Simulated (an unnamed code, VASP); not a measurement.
# One calculation of Se, two programs

```
Se
1.0
     3.66621    0.00000    0.00000
    -1.83310    3.17503    0.00000
     0.00000    0.00000    3.79827
Se
2
Direct
  0.33333 0.66667 0.25000
  0.66667 0.33333 0.75000
```

Alike in both runs: functional r2SCAN; k mesh 18 × 18 × 14; occupations gaussian, width 0.1 eV; no spin polarisation.

The unnamed code relaxed the structure, and its values are those at the end. VASP's run is a single point on that final structure, the one shown.

```csv
,VASP,unnamed code
version,VASP 6.6.1,unnamed code
potentials or method,"VASP PAW PBE potentials, release 64 (Se)","scalar-relativistic, plane waves, PAW"
plane-wave cutoff (eV),520,500
valence electrons in the cell,12,32
```

The unnamed code gave:

* gap on the k mesh at the Fermi level (eV): none
* pressure (GPa): 0.0

Estimate VASP's values.

gap on the k mesh at the Fermi level (eV): none; pressure (GPa): -0.1.

VASP's potentials were made for PBE, not for r2SCAN. A gap of «none» marks a metal or a gap that the smearing closes. The functional is the same, so the differences come from potentials, cutoffs and numerics. VASP's potentials hold 12 valence electrons a cell and the unnamed code's 32, so a difference there can come from the potentials and not from the codes.
